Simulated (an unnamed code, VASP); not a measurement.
# One calculation of Li3Au5, two programs

INCAR

```
SYSTEM = Li3Au5
PREC = Accurate
ENCUT = 600
EDIFF = 1E-6
ISMEAR = 0
SIGMA = 0.1
LREAL = .FALSE.
LASPH = .TRUE.
NELM = 100
ALGO = Normal
ISIF = 3
LWAVE = .FALSE.
LCHARG = .FALSE.
GGA = PE
IBRION = 2
NSW = 90
EDIFFG = -0.04
```

Contents of KPOINTS:

```
Automatic mesh
0
G
  4 4 4
  0 0 0
```

Contents of POSCAR:

```
Li3Au5
1.0
   -3.2567997700      3.2567997700      3.2567997700
    3.2567997700     -3.2567997700      3.2567997700
    3.2567997700      3.2567997700     -3.2567997700
Li Au
3 5
Direct
    0.0000000000      0.5000000000      0.5000000000
    0.5000000000      0.0000000000      0.5000000000
    0.5000000000      0.5000000000      0.0000000000
    0.5000000000      0.5000000000      0.5000000000
    0.0000000000      0.0000000000      0.5000000000
    0.0000000000      0.5000000000      0.0000000000
    0.5000000000      0.0000000000      0.0000000000
    0.0000000000      0.0000000000      0.0000000000
```

Input for the unnamed code:

```yaml
crystal:
  lattice:
    - [-3.25679977, 3.25679977, 3.25679977]
    - [3.25679977, -3.25679977, 3.25679977]
    - [3.25679977, 3.25679977, -3.25679977]
  atoms:
    - { symbol: Li, position: [0.0, 0.5, 0.5] }
    - { symbol: Li, position: [0.5, 0.0, 0.5] }
    - { symbol: Li, position: [0.5, 0.5, 0.0] }
    - { symbol: Au, position: [0.5, 0.5, 0.5] }
    - { symbol: Au, position: [0.0, 0.0, 0.5] }
    - { symbol: Au, position: [0.0, 0.5, 0.0] }
    - { symbol: Au, position: [0.5, 0.0, 0.0] }
    - { symbol: Au, position: [0.0, 0.0, 0.0] }
basis:
  ecutwfc: 420
kpoints:
  mp_grid: { grid: [4, 4, 4] }
hamiltonian:
  xc: pbe
scf:
  occupations: { method: gaussian, width: 0.1 }
  lower_state_search: "off"
output:
  forces: true
  stress: true
  eigenvalues: true
relax:
  adjacent_minimum: "off"
  f_tol: 0.04
  max_steps: 70
  cell: { stress_tol: 0.4 }
```

Alike in both runs: task relaxation of cell and atoms; functional PBE; k mesh 4 × 4 × 4; occupations gaussian, width 0.1 eV; no spin polarisation.

|  | VASP | unnamed code |
| --- | --- | --- |
| version | VASP 6.6.1 | unnamed code |
| potentials or method | VASP PAW PBE potentials, release 64 (Li_sv, Au) | scalar-relativistic, plane waves, PAW |
| plane-wave cutoff (eV) | 600 | 420 |
| valence electrons in the cell | 64 | 104 |

The unnamed code gave:

- gap on the k mesh at the Fermi level, each at its own relaxed structure (eV): none
- relaxed volume (Å³/atom): 16.29
- relaxed length of the cell vector where the two differ most in proportion (Å): 5.532

Q: Which values does VASP return?

A: gap on the k mesh at the Fermi level, each at its own relaxed structure (eV): none; relaxed volume (Å³/atom): 16.27; relaxed length of the cell vector where the two differ most in proportion (Å): 5.530.

A gap of «none» marks a metal or a gap that the smearing closes. VASP's potentials hold 64 valence electrons a cell and the unnamed code's 104, so a difference there can come from the potentials and not from the codes.

Neither program's run includes spin-orbit coupling. Noted on VASP's run: the cutoff is under 1.25 times that of the potentials, so the pressure is a little rough.

How long it took:

|  | unnamed code | VASP |
| --- | --- | --- |
| wall time | 15 s | not given |
| run on | 1 thread | 1 core |
| processor | Intel Xeon at 2.8 GHz (Skylake/Cascade Lake) | Intel Xeon 6975P-C (Granite Rapids) |
| launch command | `dft run input.yaml --threads 1 --pin off --max-ram 2560MiB --backend cpu --events-out ev --progress --plain --runs-dir out` | `mpirun -np 1 vasp_std > vasp.out` |

Each time is that of a single run on a host shared with other jobs, which can slow it. The unnamed code's time covers its whole relaxation, of 5 steps. The unnamed code was a development build. These times show the scale of the cost.
